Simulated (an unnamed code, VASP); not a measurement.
# GaGe3: VASP beside the unnamed code

```
CELL_PARAMETERS angstrom
4.44960 0.00000 0.00000
0.00000 4.44960 0.00000
0.00000 0.00000 4.27847
ATOMIC_POSITIONS crystal
Ge 0.50000 0.50000 0.00000
Ge 0.50000 0.00000 0.50000
Ge 0.00000 0.50000 0.50000
Ga 0.00000 0.00000 0.00000
```

Alike in both runs: functional PBEsol; k mesh 5 × 5 × 5; occupations fermi-dirac, width 0.05 eV; no spin polarisation.

|  | VASP | unnamed code |
| --- | --- | --- |
| version | VASP 6.6.1 | unnamed code |
| potentials or method | VASP PAW PBE potentials, release 64 (Ge_d, Ga_d) | unnamed-code PAW |
| plane-wave cutoff (eV) | 500 | 420 |
| valence electrons in the cell | 55 | 55 |
| task | single point | band structure |

```csv
,VASP,unnamed code,unnamed code less VASP
gap on the k mesh at the Fermi level (eV),none,none,-
pressure (GPa),-6.8,-6.8,+0.04
"traceless stress, the component that is largest in VASP (GPa)",-0.73,-0.73,-0.002
```

VASP's potentials were made for PBE, not for PBEsol. A gap of «none» marks a metal or a gap that the smearing closes. The functional is the same, so the differences come from potentials, cutoffs and numerics.

Time and hardware:

- unnamed code: 1.9 s of wall time on 2 threads of an AMD EPYC 9R45 (Zen 5), started by `dft run input.yaml --threads 2 --pin off --max-ram 5632MiB --backend cpu --events-out ev --progress --plain --runs-dir out`.

Each time is that of a single run on a host shared with other jobs, which can slow it. A time includes anything else that the run computed. The unnamed code was a development build. These times show the scale of the cost.
